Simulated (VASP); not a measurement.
Set up this calculation in VASP 6.6.1, as the native input.

```
Task                   : relaxation of cell and atoms
Functional             : MS2
Potentials or basis    : VASP PAW PBE potentials, release 64 (In_d)
Cutoff                 : 620 eV
k mesh                 : 14 × 14 × 14
Occupations            : gaussian, width 0.2 eV
Spin                   : no spin polarisation
Tolerance level        : standard
Purpose                : cell
Passes                 : 2
Further INCAR settings : ALGO = Normal; EDIFF = 1e-05
```

Crystal: In.

```
CELL_PARAMETERS angstrom
-1.85061 1.85061 1.85061
1.85061 -1.85061 1.85061
1.85061 1.85061 -1.85061
ATOMIC_POSITIONS crystal
In 0.00000 0.00000 0.00000
```

This isn't the form of In at room conditions, which is tetragonal.

One way to write it, as run:

POSCAR

```
In
1.0
   -1.8506118673      1.8506118673      1.8506118673
    1.8506118673     -1.8506118673      1.8506118673
    1.8506118673      1.8506118673     -1.8506118673
In
1
Direct
    0.0000000000      0.0000000000      0.0000000000
```

INCAR.step1

```
SYSTEM = In
METAGGA = MS2 ; ISMEAR = 0
SIGMA = 0.2 ; LWAVE = .FALSE.
LCHARG = .FALSE. ; NSW = 80
PREC = Accurate ; LASPH = .TRUE.
LREAL = .FALSE. ; ALGO = Normal
EDIFF = 1E-5 ; NELM = 120
GGA_COMPAT = .FALSE. ; IBRION = 2
ISIF = 3 ; EDIFFG = -0.01
NELMIN = 4 ; ENCUT = 620
LMIXTAU = .TRUE. ; KPAR = 2
POTIM = 0.5
```

INCAR.step3

```
SYSTEM = In
METAGGA = MS2 ; ISMEAR = 0
SIGMA = 0.2 ; LWAVE = .FALSE.
LCHARG = .FALSE. ; PREC = Accurate
LASPH = .TRUE. ; LREAL = .FALSE.
ALGO = Normal ; EDIFF = 1E-5
NELM = 120 ; GGA_COMPAT = .FALSE.
ISIF = 2 ; ENCUT = 620
LMIXTAU = .TRUE. ; KPAR = 2
```

KPOINTS

```
Automatic mesh
0
Gamma
  14 14 14
  0 0 0
```

Potentials or basis: VASP PAW PBE potentials, release 64 (In_d).

Command:

```bash
$ cat potpaw_PBE.64/In_d/POTCAR > POTCAR
$ cp INCAR.step1 INCAR
$ cp POSCAR.step1 POSCAR
$ mpirun -np 2 vasp_std > vasp.out
$ cp CONTCAR POSCAR
$ mpirun -np 2 vasp_std > vasp.out
$ cp CONTCAR POSCAR
$ cp INCAR.step3 INCAR
$ mpirun -np 2 vasp_std > vasp.out
```

It gave:

- Relaxed volume: 25.47 Å³/atom
- Relaxed cell: a = 3.210 Å, b = 3.210 Å, c = 3.210 Å, α = 109.47°, β = 109.47°, γ = 109.47°
- Space group after relaxing (to 0.1 Å): Im-3m (No. 229)
- Energy gained by relaxing: 0.2 meV/atom
- Ionic steps: 3
- Pressure after relaxing: 0.0 GPa
- Band gap on the k mesh: zero (an odd number of electrons rules out a gap without spin polarisation)

Caveat: the PAW data sets were made with another functional, which shifts forces and pressure a little; spin-orbit coupling is left out, which moves the levels of the heavy elements.

Run time: 3 min on 2 MPI ranks on Intel(R) Xeon(R) Platinum 8488C (Sapphire Rapids) (shared host), peak memory 0.17 GiB a rank.
